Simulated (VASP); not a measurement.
# AgO2 (Pa-3) in VASP: notebook, part 2 of 2

VASP 6.6.1. The steps go on from the part before.

**3. Single point, PBE, collinear spin**

INCAR

```
SYSTEM = AgO2
PREC = Accurate ; ENCUT = 520
EDIFF = 1E-6 ; ISMEAR = 0
SIGMA = 0.1 ; LREAL = .False.
LASPH = .True. ; NELM = 150
ALGO = Normal ; ISIF = 2
LWAVE = .False. ; LCHARG = .False.
ISPIN = 2 ; MAGMOM = 1 1 1 1 0 0 0 0 0 0 0 0
LORBIT = 11 ; LMAXMIX = 4
GGA = PE ; NBANDS = 62
```

KPOINTS

```
Automatic mesh
0
Gamma
  4 4 4
  0 0 0
```

POSCAR

```
AgO2
1.0
    5.3747580626      0.0000000000      0.0000000000
    0.0000000000      5.3747580626      0.0000000000
    0.0000000000      0.0000000000      5.3747580626
Ag O
4 8
Direct
    0.5000000000      0.5000000000      0.0000000000
    0.0000000000      0.5000000000      0.5000000000
    0.0000000000      0.0000000000      0.0000000000
    0.5000000000      0.0000000000      0.5000000000
    0.9251127688      0.0748872312      0.5748872312
    0.0748872312      0.9251127688      0.4251127688
    0.5748872312      0.5748872312      0.5748872312
    0.4251127688      0.4251127688      0.4251127688
    0.5748872312      0.9251127688      0.0748872312
    0.4251127688      0.0748872312      0.9251127688
    0.0748872312      0.5748872312      0.9251127688
    0.9251127688      0.4251127688      0.0748872312
```

Potentials or basis: VASP PAW PBE potentials, release 64 (Ag, O).

On the command line:

```bash
$ cat potpaw_PBE.64/Ag/POTCAR potpaw_PBE.64/O/POTCAR > POTCAR
$ mpirun -np 1 vasp_std > vasp.out
```

Run time: 1.7 min. Hardware: 1 thread of Intel Xeon 6975P-C (Granite Rapids), shared host; peak memory 0.36 GiB.

Results (log left out):

| Quantity | Value |
| --- | --- |
| Free energy | -50.2086 eV |
| Pressure | 0.6 GPa |
| Largest force | 0.262 eV/Å |
| Band gap on the k mesh | zero (filled and empty bands overlap) |
| Net moment | 0.00 μB per cell |
| Valence electrons inside the program's atomic spheres | Ag 9.66; O 4.87 |

Forces in eV/Å, atoms in the order of the input:
```
Ag   0.000  0.000  0.000
Ag   0.000  0.000  0.000
Ag   0.000  0.000  0.000
Ag   0.000  0.000  0.000
O   -0.151  0.151  0.151
O    0.151 -0.151 -0.151
O    0.151  0.151  0.151
O   -0.151 -0.151 -0.151
O    0.151 -0.151  0.151
O   -0.151  0.151 -0.151
O    0.151  0.151 -0.151
O   -0.151 -0.151  0.151
```

Levels at points of the mesh, in eV from the Fermi level:
Spin up:
```
           k point  band 44  band 45  band 46  band 47  band 48  band 49
(0.00, 0.00, 0.00)     0.70     0.70     0.70     0.73     0.73     2.12
(0.50, 0.00, 0.00)    -0.74    -0.29    -0.29     0.60     0.60     2.79
(0.50, 0.50, 0.00)    -1.24    -0.37    -0.37    -0.37    -0.37     3.59
(0.50, 0.50, 0.50)    -1.55    -1.44    -1.44    -1.44    -1.44     4.19
```
Spin down:
```
           k point  band 42  band 43  band 44  band 45  band 46  band 47  band 48  band 49  band 50  band 51
(0.00, 0.00, 0.00)    -1.46    -1.46     0.70     0.70     0.70     0.73     0.73     2.12     4.14     4.14
(0.50, 0.00, 0.00)    -0.96    -0.74    -0.74    -0.29    -0.29     0.60     0.60     2.79     2.79     4.47
(0.50, 0.50, 0.00)    -1.24    -1.24    -1.24    -0.37    -0.37    -0.37    -0.37     3.59     3.59     3.59
(0.50, 0.50, 0.50)    -1.55    -1.55    -1.55    -1.44    -1.44    -1.44    -1.44     4.19     4.19     4.19
```

**4. Relaxation of cell and atoms, PBE**

This run uses another cell than the first one, of 12.20 Å³/atom.

INCAR

```
SYSTEM = AgO2
ALGO = Normal
EDIFF = 1E-7
EDIFFG = -0.08
ENCUT = 700
GGA = PE
GGA_COMPAT = .FALSE.
IBRION = 2
ISIF = 3
ISMEAR = 0
LASPH = .TRUE.
LCHARG = .FALSE.
LREAL = .FALSE.
LWAVE = .FALSE.
NELM = 120
NELMIN = 4
NSW = 36
PREC = Accurate
SIGMA = 0.2
```

KPOINTS

```
k-points
0
G
  3 3 3
  0 0 0
```

POSCAR

```
AgO2
1.0
    5.2700000000      0.0000000000      0.0000000000
    0.0000000000      5.2700000000      0.0000000000
    0.0000000000      0.0000000000      5.2700000000
Ag O
4 8
Direct
    0.5000000000      0.5000000000      0.0000000000
    0.0000000000      0.5000000000      0.5000000000
    0.0000000000      0.0000000000      0.0000000000
    0.5000000000      0.0000000000      0.5000000000
    0.9270000000      0.0730000000      0.5730000000
    0.0730000000      0.9270000000      0.4270000000
    0.5730000000      0.5730000000      0.5730000000
    0.4270000000      0.4270000000      0.4270000000
    0.5730000000      0.9270000000      0.0730000000
    0.4270000000      0.0730000000      0.9270000000
    0.0730000000      0.5730000000      0.9270000000
    0.9270000000      0.4270000000      0.0730000000
```

Potentials or basis: VASP PAW PBE potentials, release 64 (Ag_sv_GW, O).

On the command line:

```bash
$ cat potpaw_PBE.64/Ag_sv_GW/POTCAR potpaw_PBE.64/O/POTCAR > POTCAR
$ mpirun -np 1 vasp_std > vasp.out
```

Run time: 9.9 min. Hardware: 1 thread of Intel Xeon Platinum 8259CL at 2.50GHz (Skylake/Cascade Lake), shared host; peak memory 0.37 GiB.

The run converged. Its results:

| Quantity | Value |
| --- | --- |
| Free energy | -41.9650 eV |
| Relaxed volume | 12.95 Å³/atom |
| Relaxed cell | a = 5.376 Å, b = 5.376 Å, c = 5.376 Å, α = 90.00°, β = 90.00°, γ = 90.00° |
| Space group after relaxing (to 0.1 Å) | Pa-3 (No. 205) |
| Energy gained by relaxing | 38.9 meV/atom |
| Ionic steps | 7 |
| Pressure after relaxing | -0.2 GPa |
| Largest force after relaxing | 0.069 eV/Å |
| Band gap on the k mesh | zero (bands 62 and 63 overlap by 1.13 eV) |

Forces on the atoms (eV/Å):
```
Ag   0.000  0.000  0.000
Ag   0.000  0.000  0.000
Ag   0.000  0.000  0.000
Ag   0.000  0.000  0.000
O    0.040 -0.040 -0.040
O   -0.040  0.040  0.040
O   -0.040 -0.040 -0.040
O    0.040  0.040  0.040
O   -0.040  0.040 -0.040
O    0.040 -0.040  0.040
O   -0.040 -0.040  0.040
O    0.040  0.040 -0.040
```

The path:
```
step  energy change (eV)  largest force (eV/Å)  pressure (GPa)  volume (Å³)
   1              0.0000                2.3860           10.29       146.36
   2              1.1792                2.7385          -10.40       163.59
   3             -0.4262                0.4120            1.35       151.35
   4             -0.4293                0.2816            1.84       151.01
   5             -0.4295                0.2332            2.01       150.89
   6             -0.4638                0.1145            0.37       154.14
   7             -0.4667                0.0693           -0.20       155.39
```

Final structure:
```yaml
crystal:
  lattice:
    - [5.37623, 0.00000, 0.00000]
    - [0.00000, 5.37623, 0.00000]
    - [0.00000, 0.00000, 5.37623]
  atoms:
    - { symbol: Ag, position: [0.50000, 0.50000, 0.00000] }
    - { symbol: Ag, position: [0.00000, 0.50000, 0.50000] }
    - { symbol: Ag, position: [0.00000, 0.00000, 0.00000] }
    - { symbol: Ag, position: [0.50000, 0.00000, 0.50000] }
    - { symbol: O, position: [0.92442, 0.07558, 0.57558] }
    - { symbol: O, position: [0.07558, 0.92442, 0.42442] }
    - { symbol: O, position: [0.57558, 0.57558, 0.57558] }
    - { symbol: O, position: [0.42442, 0.42442, 0.42442] }
    - { symbol: O, position: [0.57558, 0.92442, 0.07558] }
    - { symbol: O, position: [0.42442, 0.07558, 0.92442] }
    - { symbol: O, position: [0.07558, 0.57558, 0.92442] }
    - { symbol: O, position: [0.92442, 0.42442, 0.07558] }
```

Levels at points of the mesh, in eV from the Fermi level:
```
           k point  band 58  band 59  band 60  band 61  band 62  band 63
(0.00, 0.00, 0.00)    -1.43    -1.43     0.71     0.71     0.71     0.74
```

Caveat: the k points lie up to 0.39 Å⁻¹ apart in the final cell, too coarse for converged energies and pressures of a metal; the relaxation stopped at a loose force limit of 0.08 eV/Å, so its end isn't a converged minimum.

**5. Single point, PBE**

This run uses another cell than the first one, of 13.00 Å³/atom.

INCAR

```
SYSTEM = AgO2
PREC = Accurate
ENCUT = 520
EDIFF = 1E-6
ISMEAR = 0
SIGMA = 0.1
LREAL = .FALSE.
LASPH = .TRUE.
NELM = 60
ALGO = Normal
ISIF = 2
LWAVE = .FALSE.
LCHARG = .FALSE.
GGA = PE
NBANDS = 58
```

KPOINTS

```
Automatic mesh
0
G
  6 6 6
  0 0 0
```

POSCAR

```
AgO2
1.0
    5.3826767122      0.0000000000      0.0000000000
    0.0000000000      5.3826767122      0.0000000000
    0.0000000000      0.0000000000      5.3826767122
Ag O
4 8
Direct
    0.5000000000      0.5000000000      0.0000000000
    0.0000000000      0.5000000000      0.5000000000
    0.0000000000      0.0000000000      0.0000000000
    0.5000000000      0.0000000000      0.5000000000
    0.9252975560      0.0747024440      0.5747024440
    0.0747024440      0.9252975560      0.4252975560
    0.5747024440      0.5747024440      0.5747024440
    0.4252975560      0.4252975560      0.4252975560
    0.5747024440      0.9252975560      0.0747024440
    0.4252975560      0.0747024440      0.9252975560
    0.0747024440      0.5747024440      0.9252975560
    0.9252975560      0.4252975560      0.0747024440
```

Potentials or basis: VASP PAW PBE potentials, release 64 (Ag, O).

On the command line:

```bash
$ cat potpaw_PBE.64/Ag/POTCAR potpaw_PBE.64/O/POTCAR > POTCAR
$ mpirun -np 1 vasp_std > vasp.out
```

Wall time 4 min (1 thread of Oxide Virtual Turin-like, shared host); peak memory 0.29 GiB.

The run converged. Its results:

```yaml
Free_energy: -50.2268 eV
Pressure: 0.2 GPa
Largest_force: 0.287 eV/Å
Band_gap_on_the_k_mesh: zero (bands 46 and 47 overlap by 2.12 eV)
```

Forces in eV/Å, atoms in the order of the input:
```
Ag   0.000  0.000  0.000
Ag   0.000  0.000  0.000
Ag   0.000  0.000  0.000
Ag   0.000  0.000  0.000
O   -0.166  0.166  0.166
O    0.166 -0.166 -0.166
O    0.166  0.166  0.166
O   -0.166 -0.166 -0.166
O    0.166 -0.166  0.166
O   -0.166  0.166 -0.166
O    0.166  0.166 -0.166
O   -0.166 -0.166  0.166
```

Levels at points of the mesh, in eV from the Fermi level:
| k point | band 43 | band 44 | band 45 | band 46 | band 47 | band 48 | band 49 | band 50 |
| --- | --- | --- | --- | --- | --- | --- | --- | --- |
| (0.00, 0.00, 0.00) | -1.43 | 0.72 | 0.72 | 0.72 | 0.76 | 0.76 | 2.13 | 4.19 |
| (0.50, 0.00, 0.00) | -0.71 | -0.71 | -0.25 | -0.25 | 0.63 | 0.63 | 2.82 | 2.82 |
| (0.50, 0.50, 0.00) | -1.20 | -1.20 | -0.34 | -0.34 | -0.34 | -0.34 | 3.62 | 3.62 |
| (0.50, 0.50, 0.50) | -1.53 | -1.53 | -1.39 | -1.39 | -1.39 | -1.39 | 4.22 | 4.22 |

**6. The runs side by side**

```csv
task,potentials or basis,spin,cell,k mesh,cutoff (eV),smearing,gap on the mesh (eV),pressure (GPa),largest force (eV/Å)
single point,"VASP PAW PBE potentials, release 64 (Ag_sv_GW, O)",off,"a = 5.375 Å, 12 atoms, atomic positions A",3 × 3 × 3,700,gaussian 0.2 eV,none,0.6,0.27
single point,"VASP PAW PBE potentials, release 64 (Ag, O)",collinear,"a = 5.375 Å, 12 atoms, atomic positions A",4 × 4 × 4,520,gaussian 0.1 eV,none,0.6,0.26
relaxation of cell and atoms,"VASP PAW PBE potentials, release 64 (Ag_sv_GW, O)",off,"relaxed from a = 5.270 Å, 12 atoms, atomic positions B",3 × 3 × 3,700,gaussian 0.2 eV,none,-0.2,0.07
single point,"VASP PAW PBE potentials, release 64 (Ag, O)",off,"a = 5.383 Å, 12 atoms, atomic positions C",6 × 6 × 6,520,gaussian 0.1 eV,none,0.2,0.29
```

Alike in all rows: level PBE.

Caveats: some runs use coarse meshes; the relaxation stopped at a loose force limit of 0.08 eV/Å, so its end isn't a converged minimum (at least some runs).

Total energies depend on the potentials used, so only differences within one code and one set of settings carry meaning.
